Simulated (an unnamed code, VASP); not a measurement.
**One calculation of Eu, two programs**

```
Eu
1.0
    -2.05443    2.05443    2.05443
     2.05443   -2.05443    2.05443
     2.05443    2.05443   -2.05443
Eu
1
Direct
  0.00000 0.00000 0.00000
```

Alike in both runs: task single point; functional LDA; k mesh 11 × 11 × 11; occupations fermi-dirac, width 1 eV; collinear spin.

|  | VASP | unnamed code |
| --- | --- | --- |
| version | VASP 6.6.1 | unnamed code |
| potentials or method | VASP PAW PBE potentials, release 64 (Eu) | plane waves (420 eV) with PAW, scalar-relativistic |
| plane-wave cutoff (eV) | 520 | 420 |
| valence electrons in the cell | 17 | 17 |

|  | VASP | unnamed code | unnamed code less VASP |
| --- | --- | --- | --- |
| pressure (GPa) | 2.1 | 2.2 | +0.05 |
| net moment per atom (μB) | 4.28 | 4.61 | +0.335 |
| size of the moment on the site where the two differ most (μB) | 4.05 | 4.49 | +0.446 |

The net moments are unlike, so the other rows may belong to different states. VASP's potentials were made for PBE, not for LDA, and the unnamed code warns of the same on its side. LDA's correlation is that of Perdew and Zunger in VASP and of Perdew and Wang (1992) in the unnamed code. Site moments also hang on the region over which each program counts them.

Neither program's run includes spin-orbit coupling.

Cost of the runs:

|  | VASP | unnamed code |
| --- | --- | --- |
| wall time | not given | 5.8 s |
| run on | 1 core | 2 threads |
| processor | Intel Xeon 6975P-C (Granite Rapids) | Arm Neoverse V1 |
| launch command | `mpirun -np 1 vasp_std > vasp.out` | `dft run input.yaml --threads 2 --pin off --max-ram 5120MiB --backend cpu --events-out ev --progress --plain --runs-dir out` |

Each run was timed once on a shared host, so it is rough. A run may also have computed things that aren't shown. The unnamed code was a development build.
